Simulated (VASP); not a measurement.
A run of VASP 6.6.1 is set up as follows.

File POSCAR:

```
ZrMo3
1.0
    5.1755559645      0.0000000000      0.0000000000
    0.0000000000      5.1755559645      0.0000000000
    0.0000000000      0.0000000000      5.1755559645
Zr Mo
2 6
Direct
    0.0000000000      0.0000000000      0.0000000000
    0.5000000000      0.5000000000      0.5000000000
    0.2500000000      0.0000000000      0.5000000000
    0.5000000000      0.7500000000      0.0000000000
    0.7500000000      0.0000000000      0.5000000000
    0.5000000000      0.2500000000      0.0000000000
    0.0000000000      0.5000000000      0.7500000000
    0.0000000000      0.5000000000      0.2500000000
```

Contents of INCAR.step1:

```
SYSTEM = ZrMo3
  PREC = Accurate
  ENCUT = 520
  ISMEAR = 0
  SIGMA = 0.1
  LREAL = .FALSE.
  LASPH = .TRUE.
  NELM = 60
  NBANDS = 64
  GGA = PE
  ALGO = Normal
  EDIFF = 1E-4
  LWAVE = .TRUE.
  LCHARG = .FALSE.
```

The input INCAR.step2:

```
SYSTEM = ZrMo3
  PREC = Accurate
  ENCUT = 520
  EDIFF = 1E-6
  ISMEAR = 0
  SIGMA = 0.1
  LREAL = .FALSE.
  LASPH = .TRUE.
  NELM = 60
  ALGO = Normal
  ISIF = 2
  LWAVE = .FALSE.
  LCHARG = .FALSE.
  METAGGA = R2SCAN
  LMIXTAU = .TRUE.
  NBANDS = 64
  ISTART = 1
```

KPOINTS

```
Automatic mesh
0
G
  8 8 8
  0 0 0
```

Potentials or basis: VASP PAW PBE potentials, release 64 (Zr_sv, Mo_sv).

Command:

```console
$ cat potpaw_PBE.64/Zr_sv/POTCAR potpaw_PBE.64/Mo_sv/POTCAR > POTCAR
$ cp INCAR.step1 INCAR
$ mpirun -np 1 vasp_std > vasp.out
$ cp INCAR.step2 INCAR
$ mpirun -np 1 vasp_std > vasp.out
```

(1) Estimate the pressure.

(2) Predict the band gap on the k mesh.

## Answers

(1) 0.6 GPa.

(2) zero (bands 54 and 55 overlap by 0.87 eV).

Caveat: the PAW data sets were made with another functional, which shifts forces and pressure a little.

The r2SCAN single point behind this (8 atoms in its input) took 36 min of wall time on one MPI rank of Intel Xeon 8259CL. The host was shared with other jobs, which can slow a run.
